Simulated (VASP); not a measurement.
**Co: single point with PBE**

The system is Co.

```
CELL_PARAMETERS angstrom
2.49304 0.00000 0.00000
-1.24652 2.15904 0.00000
0.00000 0.00000 4.03693
ATOMIC_POSITIONS crystal
Co 0.33333 0.66667 0.25000
Co 0.66667 0.33333 0.75000
```

| Item | Value |
| --- | --- |
| Program | VASP 6.6.1 |
| Task | single point |
| Functional | PBE |
| Potentials or basis | VASP PAW PBE potentials, release 64 (Co) |
| Cutoff | 520 eV |
| k mesh | 20 × 20 × 11 |
| Occupations | fermi-dirac, width 0.1 eV |
| Spin | collinear spin, ferromagnetic start |
| Starting moments | [1.7, 1.7] μB |

| Item | Value |
| --- | --- |
| Pressure | -0.7 GPa |
| Net moment | 3.20 μB per cell |
| Site moments | Co +1.62 μB |
| Valence electrons inside the program's atomic spheres | Co 8.27 |

Stress tensor (GPa, compression positive):
```
-0.68  0.00  0.00
 0.00 -0.68  0.00
 0.00  0.00 -0.82
```

Levels at points of the mesh, in eV from the Fermi level:
Spin up:
```tsv
k point	band 9	band 10	band 11	band 12	band 13	band 14
(0.00, 0.00, 0.00)	-1.92	-0.83	-0.83	-0.09	6.33	21.98
(0.50, 0.00, 0.00)	-0.61	-0.54	1.31	3.32	9.67	10.32
```
Spin down:
| k point | band 5 | band 6 | band 7 | band 8 | band 9 | band 10 |
| --- | --- | --- | --- | --- | --- | --- |
| (0.00, 0.00, 0.00) | -0.95 | -0.59 | -0.59 | -0.16 | -0.16 | -0.15 |
| (0.50, 0.00, 0.00) | -1.10 | -1.03 | -0.62 | 1.17 | 1.30 | 1.34 |

It took 82 s on 1 thread of Intel(R) Xeon(R) 6975P-C (Granite Rapids), on a shared host, peak memory 0.26 GiB.
